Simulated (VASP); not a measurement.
ZrC: single point with PBE

Crystal: ZrC.

```xyz
2
Lattice="0.0000 2.3223 2.3223 2.3223 0.0000 2.3223 2.3223 2.3223 0.0000" Properties=species:S:1:pos:R:3 pbc="T T T"
Zr    2.3223    2.3223    2.3223
C     0.0000    0.0000    0.0000
```

```json
{"Program": "VASP 6.6.1", "Task": "single point", "Functional": "PBE", "Potentials or basis": "VASP PAW PBE potentials, release 64 (Zr_sv, C)", "Cutoff": "600 eV", "k mesh": "10 × 10 × 10", "Occupations": "fermi-dirac, width 0.05 eV", "Spin": "no spin polarisation", "Dipole correction": "no", "Further INCAR settings": "ALGO = Normal; EDIFF = 1e-06; NBANDS = 15"}
```

```yaml
Pressure: 10.1 GPa
Band_gap_on_the_k_mesh: zero (bands 8 and 9 overlap by 1.26 eV)
```

Levels at points of the mesh, in eV from the Fermi level:
```csv
k point,band 4,band 5,band 6,band 7,band 8,band 9,band 10,band 11,band 12,band 13
"(0.00, 0.00, 0.00)",-25.66,-11.44,0.93,0.93,0.93,1.09,1.09,1.09,2.90,2.90
"(0.50, 0.00, 0.00)",-25.75,-8.19,-5.45,-3.07,-3.07,4.68,4.68,5.55,6.68,10.55
"(0.50, 0.50, 0.00)",-25.99,-10.31,-2.01,-1.89,0.09,0.09,4.63,5.91,5.91,8.43
```

It took 30 s on 1 thread of Intel Xeon 8259CL (shared host), peak memory 0.14 GiB.

Caveat: the cell stands under pressure.
